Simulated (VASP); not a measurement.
A run of VASP 6.6.1 is set up as follows.

File INCAR:

```
SYSTEM = Ta
ALGO = Normal ; EDIFF = 1E-6
ENCUT = 500 ; GGA = PS
GGA_COMPAT = .False. ; ISIF = 2
ISMEAR = 0 ; LASPH = .True.
LCHARG = .False. ; LREAL = .False.
LWAVE = .False. ; NBANDS = 18
NELM = 120 ; PREC = Accurate
SIGMA = 0.1
```

Contents of KPOINTS:

```
k-points
0
Gamma
  27 27 12
  0 0 0
```

File POSCAR:

```
Ta
1.0
    2.8658500323      0.0000000000      0.0000000000
   -1.4329250162      2.4818989314      0.0000000000
    0.0000000000      0.0000000000      5.0926752263
Ta
2
Direct
    0.3333333333      0.6666666667      0.2500000000
    0.6666666667      0.3333333333      0.7500000000
```

Potentials or basis: VASP PAW PBE potentials, release 64 (Ta_pv).

Run with:

```console
$ cat potpaw_PBE.64/Ta_pv/POTCAR > POTCAR
$ mpirun -np 1 vasp_std > vasp.out
```

Problem. Predict the band gap on the k mesh.

Solution. Zero (bands 11 and 12 overlap by 2.39 eV).

Problem. What does it give for the pressure?

Solution. 0.2 GPa.

Stress tensor (GPa, compression positive):
```
 0.24  0.00  0.00
 0.00  0.24  0.00
 0.00  0.00 -0.01
```

Caveat: the PAW data sets were made with another functional, which shifts forces and pressure a little; spin-orbit coupling is left out, which moves the levels of the heavy elements.

Run time: the PBEsol single point behind this (2 atoms in its input) needed 4.1 min of wall time on one MPI rank of Intel Xeon (Emerald Rapids). The host was shared, so the time is rough.
